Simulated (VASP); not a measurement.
# HC2 (P6/mmm) in VASP: further runs

The runs below take HC2 through single point, relaxation of cell and atoms, with PBE+D3(BJ).

Program: VASP 6.6.1. These are calculated values, not measurements. Logs are shortened: lines on timing, memory, paths and dates and some standing lists are left out, and cuts for length are marked.

## 1. The cell of the first run

It takes space group P6/mmm (No. 191, hexagonal). The conventional cell has a = 3.260 Å, b = 3.260 Å, c = 3.648 Å, α = 90.00°, β = 90.00°, γ = 120.00°. Within 1.7 Å of H (site symmetry 6/mmm) lie 2 C at 1.24 Å. C (site symmetry 6mm) has 1 C at 1.17 Å and 1 H at 1.24 Å within 1.6 Å.

The cell was generated, and may not be a known phase.

## 2. Single point, PBE+D3(BJ)

Input file INCAR:

```
SYSTEM = HC2
PREC     = Accurate       ! precision mode
ENCUT    = 600            ! plane-wave cutoff, eV
EDIFF    = 1E-6           ! SCF threshold, eV
ISMEAR   = 0              ! smearing method
SIGMA    = 0.1            ! smearing width, eV
LREAL    = .False.        ! projectors in reciprocal space
LASPH    = .True.         ! aspherical terms in the spheres
NELM     = 120            ! most SCF steps
ALGO     = Normal         ! electronic algorithm
ISIF     = 2              ! what is computed and relaxed
LWAVE    = .False.        ! write WAVECAR
LCHARG   = .False.        ! write CHGCAR
GGA      = PE             ! functional
IVDW     = 12             ! dispersion correction
NBANDS   = 12             ! bands
GGA_COMPAT= .False.
```

Input file KPOINTS:

```
regular mesh
0
Gamma
  6 6 6
  0 0 0
```

Input file POSCAR:

```
HC2
1.0
    3.2598280600      0.0000000000      0.0000000000
   -1.6299140300      2.8230939100      0.0000000000
    0.0000000000      0.0000000000      3.6478780000
H C
1 2
Direct
    0.0000000000      0.0000000000      0.0000000000
    0.0000000000      0.0000000000      0.6604415900
    0.0000000000      0.0000000000      0.3395584100
```

Potentials or basis: VASP PAW PBE potentials, release 64 (H, C).

Run with:

```bash
$ cat potpaw_PBE.64/H/POTCAR potpaw_PBE.64/C/POTCAR > POTCAR
$ mpirun -np 1 vasp_std > vasp.out
```

OUTCAR:

```text
SYSTEM = HC2
   PREC = Accurate
   ENCUT = 600
   EDIFF = 1E-6
   ISMEAR = 0
   LREAL = .False.
   LASPH = .True.
   NELM = 120
   ISIF = 2
   GGA = PE
   IVDW = 12
 IVDW          = 12

 ion  position               nearest neighbor table
   1  0.000  0.000  0.000-   2 1.24   3 1.24
   2  0.000  0.000  0.660-   3 1.17   1 1.24
   3  0.000  0.000  0.340-   2 1.17   1 1.24

  LATTYP: Found a hexagonal cell.
 ALAT       =     3.2598280600
 C/A-ratio  =     1.1190400024

  Lattice vectors:

 A1 = (   3.2598280600,   0.0000000000,   0.0000000000)
 A2 = (  -1.6299140300,   2.8230939100,   0.0000000000)
 A3 = (   0.0000000000,   0.0000000000,   3.6478780000)

Analysis of symmetry for initial positions (statically):
=====================================================================
 Subroutine PRICEL returns:
 Original cell was already a primitive cell.

 Routine SETGRP: Setting up the symmetry group for a
 hexagonal supercell.

 Subroutine GETGRP returns: Found 24 space group operations
 (whereof 24 operations were pure point group operations)
 out of a pool of 24 trial point group operations.

The static configuration has the point symmetry D_6h.

Analysis of symmetry for dynamics (positions and initial velocities):
=====================================================================
 Subroutine PRICEL returns:
 Original cell was already a primitive cell.

 Routine SETGRP: Setting up the symmetry group for a
 hexagonal supercell.

 Subroutine GETGRP returns: Found 24 space group operations
 (whereof 24 operations were pure point group operations)
 out of a pool of 24 trial point group operations.

The dynamic configuration has the point symmetry D_6h.

 Subroutine INISYM returns: Found 24 space group operations
 (whereof 24 operations are pure point group operations),
 and found     1 'primitive' translations

----------------------------------------------------------------------------------------

                                     Primitive cell

  volume of cell :      33.5707

  direct lattice vectors                    reciprocal lattice vectors
     3.259828060  0.000000000  0.000000000     0.306764646  0.177110651  0.000000000
    -1.629914030  2.823093910  0.000000000     0.000000000  0.354221302  0.000000000
     0.000000000  0.000000000  3.647878000     0.000000000  0.000000000  0.274131975

  length of vectors
     3.259828060  3.259828058  3.647878000     0.354221302  0.354221302  0.274131975

  position of ions in fractional coordinates (direct lattice)
     0.000000000  0.000000000  0.000000000
     0.000000000  0.000000000  0.660441590
     0.000000000  0.000000000  0.339558410

  ion indices of the primitive-cell ions
   primitive index   ion index
                 1           1
                 2           2
                 3           3

----------------------------------------------------------------------------------------

 KPOINTS: regular mesh

Automatic generation of k-mesh.
 Grid dimensions read from file:
 generate k-points for:    6    6    6

 Generating k-lattice:

  Cartesian coordinates                     Fractional coordinates (reciprocal lattice)
     0.051127441  0.029518442  0.000000000     0.166666667 -0.000000000  0.000000000
     0.000000000  0.059036884  0.000000000     0.000000000  0.166666667  0.000000000
     0.000000000  0.000000000  0.045688662     0.000000000  0.000000000  0.166666667

  Length of vectors
     0.059036884  0.059036884  0.045688662

  Shift w.r.t. Gamma in fractional coordinates (k-lattice)
     0.000000000  0.000000000  0.000000000

 Subroutine IBZKPT returns following result:
 ===========================================

 Found     28 irreducible k-points:

 Following reciprocal coordinates:
            Coordinates               Weight
  0.000000  0.000000  0.000000      1.000000
  0.166667 -0.000000  0.000000      6.000000
  0.333333 -0.000000  0.000000      6.000000
  0.500000 -0.000000  0.000000      3.000000
  0.166667  0.166667  0.000000      6.000000
  0.333333  0.166667  0.000000     12.000000
[... 16 lines left out ...]
  0.166667 -0.000000  0.500000      6.000000
  0.333333 -0.000000  0.500000      6.000000
 [... further k-points ...]
   k-points           NKPTS =     28   k-points in BZ     NKDIM =     28   number of bands    NBANDS=     12
   number of dos      NEDOS =    301   number of ions     NIONS =      3
   total plane-waves  NPLWV =  23520
   dimension x,y,z NGX =    28 NGY =   28 NGZ =   30
   dimension x,y,z NGXF=    56 NGYF=   56 NGZF=   60
   ions per type =               1   2
   NGX,Y,Z   is equivalent  to a cutoff of  14.28, 14.28, 13.67 a.u.
   NGXF,Y,Z  is equivalent  to a cutoff of  28.56, 28.56, 27.34 a.u.
 SYSTEM =  HC2
   PREC   = accura    normal or accurate (medium, high low for compatibility)
   ISTART =      0    job   : 0-new  1-cont  2-samecut
   ICHARG =      2    charge: 1-file 2-atom 10-const
   ISPIN  =      1    spin polarized calculation?
   LNONCOLLINEAR =      F non collinear calculations
   LSORBIT =      F    spin-orbit coupling
   LASPH  =      T    aspherical Exc in radial PAW
   ENCUT  =  600.0 eV  44.10 Ry    6.64 a.u.   6.51  6.51  7.29*2*pi/ulx,y,z
   NELM   =    120;   NELMIN=  2; NELMDL= -5     # of ELM steps
   EDIFF  = 0.1E-05   stopping-criterion for ELM
   LREAL  =      F    real-space projection
   EDIFFG = 0.1E-04   stopping-criterion for IOM
   NSW    =      0    number of steps for IOM
   IBRION =     -1    ionic relax: 0-MD 1-quasi-New 2-CG
   NFREE  =      0    steps in history (QN), initial steepest desc. (CG)
   ISIF   =      2    stress and relaxation
   ISYM   =      2    0-nonsym 1-usesym 2-fastsym
   POTIM  = 0.5000    time-step for ionic-motion
   TEBEG  =    0.0;   TEEND  =   0.0 temperature during run
   PSTRESS=    0.0 pullay stress
   NELECT =       9.0000    total number of electrons
   NUPDOWN=      -1.0000    fix difference up-down
   EMIN   =  10.00;   EMAX   =-10.00  energy-range for DOS
   EFERMI =   0.00;   METHOD = LEGACY
   ISMEAR =     0;   SIGMA  =   0.10  broadening in eV -4-tet -1-fermi 0-gaus
   EFERMI_NEDOS =   21; number of points for ismear=-14 and -15
   IALGO  =     38    algorithm
   IMIX   =      4    mixing-type and parameters
     AMIX     =   0.40;   BMIX     =  1.00
     AMIX_MAG =   1.60;   BMIX_MAG =  1.00
  volume/ion in A,a.u.               =      11.19        75.52
  Fermi-wavevector in a.u.,A,eV,Ry     =   1.055607  1.994808 15.161053  1.114306
  Thomas-Fermi vector in A             =   2.190811
   LORBIT       =      0    0 simple, 1 ext, 2 COOP (PROOUT), +10 PAW based schemes
   GGA     = PE    functional components
   LHFCALC =     F    Hartree Fock is set to
   AEXX    =    0.0000 exact exchange contribution
   IVDW    =    12    specifies the selected vdW correction
   LEPSILON=     F    determine dielectric tensor
   LRPA    =     F    only Hartree local field effects (RPA)
 non-spin polarized calculation
 Gauss-broadening in eV      SIGMA  =   0.10
  energy-cutoff  :      600.00
  volume of cell :       33.57
 maximum number of plane-waves:      1143
 NGX is ok and might be reduce to    28
   NGX = 13   NGY = 13   NGZ = 15

 number of electron       9.0000000 magnetization

 Free energy of the ion-electron system (eV)
  ---------------------------------------------------
  ext. energy  EPLUGINS =         0.00000000
  ---------------------------------------------------
  free energy    TOTEN  =       -15.58533363 eV

  energy without entropy =      -15.57211887  energy(sigma->0) =      -15.57872625

 E-fermi :  -1.4441     XC(G=0):  -8.2323

 val. band max:       -1.4594610973   @ k =   0.1667  -0.0000   0.3333
 cond. band min:      -1.4053001486   @ k =   0.1667   0.1667   0.3333
 fundamental gap:      0.0541609487
 Fermi energy:        -1.4441497992

 k-point     1 :       0.0000    0.0000    0.0000
  band No.  band energies     occupation
      1     -15.1041      2.00000
      2      -9.0646      2.00000
      3      -3.8301      2.00000
      4      -1.6587      1.99759
      5      -1.6587      1.99759
      6       6.5555      0.00000
      7       7.7481      0.00000
      8       7.7481      0.00000
      9      12.9890      0.00000
     10      15.2409      0.00000
     11      15.2409      0.00000
     12      16.9068      0.00000

 k-point     2 :       0.1667   -0.0000    0.0000
  band No.  band energies     occupation
      1     -14.9551      2.00000
      2      -8.9895      2.00000
      3      -3.6683      2.00000
      4      -2.4649      2.00000
      5      -1.8096      2.00000
      6       7.1004      0.00000
      7       7.4982      0.00000
      8       7.6229      0.00000
      9      12.3770      0.00000
     10      13.1512      0.00000
     11      15.8699      0.00000
     12      17.8056      0.00000

 k-point     3 :       0.3333   -0.0000    0.0000
  band No.  band energies     occupation
      1     -14.6316      2.00000
      2      -8.8247      2.00000
      3      -3.8216      2.00000
      4      -3.3108      2.00000
      5      -2.0927      2.00000
      6       5.9496      0.00000
      7       7.3851      0.00000
      8       8.6712      0.00000
      9      10.4305      0.00000
     10      13.6215      0.00000
     11      16.2589      0.00000
     12      17.4049      0.00000
[... 286 lines left out ...]
 k-point    23 :       0.1667   -0.0000    0.5000
  band No.  band energies     occupation
      1     -14.2718      2.00000
      2     -11.0066      2.00000
      3      -2.1178      2.00000
      4      -1.3254      0.09317
      5      -0.9137      0.00000
      6       4.2653      0.00000
      7       5.6157      0.00000
      8      10.0085      0.00000
      9      10.8478      0.00000
     10      12.2911      0.00000
     11      15.1252      0.00000
     12      16.5768      0.00000

 k-point    24 :       0.3333   -0.0000    0.5000
  band No.  band energies     occupation
      1     -14.0031      2.00000
      2     -10.6887      2.00000
      3      -3.1379      2.00000
      4      -1.5748      1.93534
      5      -0.7801      0.00000
      6       2.4448      0.00000
      7       5.2081      0.00000
      8      11.0657      0.00000
      9      11.7183      0.00000
     10      12.9625      0.00000
     11      14.3748      0.00000
     12      15.1813      0.00000

 [... further k-points ...]

------------------------ aborting loop because EDIFF is reached ----------------------------------------

 Edisp (eV)   -0.28343

 E8    (eV) :    -0.0767

  FORCE on cell =-STRESS in cart. coord.  units (eV):
  Direction    XX          YY          ZZ          XY          YZ          ZX
  --------------------------------------------------------------------------------------
  -------------------------------------------------------------------------------------
  Total       0.32348     0.32348    11.31007    -0.00000    -0.00000     0.00000
  in kB      15.43801    15.43801   539.77851    -0.00000    -0.00000     0.00000
  external pressure =      190.22 kB  Pullay stress =        0.00 kB

 VOLUME and BASIS-vectors are now :
 -----------------------------------------------------------------------------
  energy-cutoff  :      600.00
  volume of cell :       33.57
      direct lattice vectors                 reciprocal lattice vectors
     3.259828060  0.000000000  0.000000000     0.306764646  0.177110651  0.000000000
    -1.629914030  2.823093910  0.000000000     0.000000000  0.354221302  0.000000000
     0.000000000  0.000000000  3.647878000     0.000000000  0.000000000  0.274131975

 POSITION                                       TOTAL-FORCE (eV/Angst)
 -----------------------------------------------------------------------------------
      0.00000      0.00000      0.00000         0.000000      0.000000      0.000000
      0.00000      0.00000      2.40921         0.000000     -0.000000      5.577728
      0.00000      0.00000      1.23867        -0.000000      0.000000     -5.577728
 -----------------------------------------------------------------------------------
    total drift:                               -0.000000     -0.000000     -0.000000

  FREE ENERGIE OF THE ION-ELECTRON SYSTEM (eV)
  ---------------------------------------------------
  free  energy   TOTEN  =       -15.8687631326 eV

  energy  without entropy=      -15.8555483715  energy(sigma->0) =      -15.86215575
```

Run time: 17 s. Hardware: 1 thread of Intel Xeon 8481C, shared host; peak memory 0.16 GiB.

Results:

```yaml
Free_energy: -15.8688 eV
Pressure: 19.0 GPa
Largest_force: 5.578 eV/Å
Band_gap_on_the_k_mesh: zero (an odd number of electrons rules out a gap without spin polarisation)
Dispersion_energy_per_atom: -0.094 eV
```

Forces on the atoms (eV/Å):
```
H    0.000  0.000  0.000
C    0.000  0.000  5.578
C    0.000  0.000 -5.578
```

Levels at points of the mesh, in eV from the Fermi level:
```tsv
k point	band 2	band 3	band 4	band 5	band 6	band 7	band 8	band 9
(0.00, 0.00, 0.00)	-7.62	-2.39	-0.21	-0.21	8.00	9.19	9.19	14.43
(0.50, 0.00, 0.00)	-7.29	-2.99	-1.67	-0.78	6.86	8.72	10.34	11.09
(0.00, 0.00, 0.50)	-9.71	0.09	0.25	0.25	7.29	7.29	10.00	11.47
(0.50, 0.00, 0.50)	-9.07	-2.15	-0.25	0.71	3.17	6.47	12.65	12.90
```

Caveat: the k points lie up to 0.37 Å⁻¹ apart, too coarse for converged energies and pressures of a metal; an odd number of electrons without spin polarisation forces a metal; a magnetic or distorted state may lie lower.

(Continued in part 2 of 2.)

The gap in the log of VASP goes by the Fermi energy; the results here count the filled bands.